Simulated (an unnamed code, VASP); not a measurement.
# Be6Tl: VASP beside the unnamed code

```xyz
7
Lattice="5.0733 0.0000 0.0000 0.0000 5.0733 0.0000 0.0000 0.0000 5.0733" Properties=species:S:1:pos:R:3 pbc="T T T"
Be    1.0125    2.5366    2.5366
Be    2.5366    1.0125    2.5366
Be    4.0608    2.5366    2.5366
Be    2.5366    4.0608    2.5366
Be    2.5366    2.5366    1.0125
Be    2.5366    2.5366    4.0608
Tl    0.0000    0.0000    0.0000
```

Change from the starting cell: species swapped into the GdB6 type (Pm-3m, No. 221).

Alike in both runs: functional PBE; k mesh 4 × 4 × 4; occupations gaussian, width 0.1 eV; no spin polarisation.

The unnamed code relaxed the structure, and its values are those at the end. VASP's run is a single point on that final structure, the one shown.

|  | VASP | unnamed code |
| --- | --- | --- |
| version | VASP 6.6.1 | unnamed code |
| potentials or method | VASP PAW PBE potentials, release 64 (Be, Tl_d) | scalar-relativistic, plane waves, PAW |
| plane-wave cutoff (eV) | 520 | 420 |
| valence electrons in the cell | 25 | 25 |

VASP gave:

* gap on the k mesh at the Fermi level (eV): none
* pressure (GPa): 0.0
* rms of the force components (eV/Å): 0.006

Task: Estimate the unnamed code's values.

Result: gap on the k mesh at the Fermi level (eV): none; pressure (GPa): 0.0; rms of the force components (eV/Å): 0.001.

A gap of «none» marks a metal or a gap that the smearing closes.

Neither program's run includes spin-orbit coupling.

Time and hardware:

|  | VASP | unnamed code |
| --- | --- | --- |
| wall time | not given | 4.8 s |
| run on | 1 core | 1 thread |
| processor | Intel Xeon Platinum 8559C (Emerald Rapids) | AMD EPYC 9R45 (Zen 5) |
| launch command | `mpirun -np 1 vasp_std > vasp.out` | `dft run input.yaml --threads 1 --pin off --max-ram 2560MiB --backend cpu --events-out ev --progress --plain --runs-dir out` |

Each run was timed once on a shared host, so it is rough. The unnamed code's time covers its whole relaxation, of 11 steps. The unnamed code was a development build.
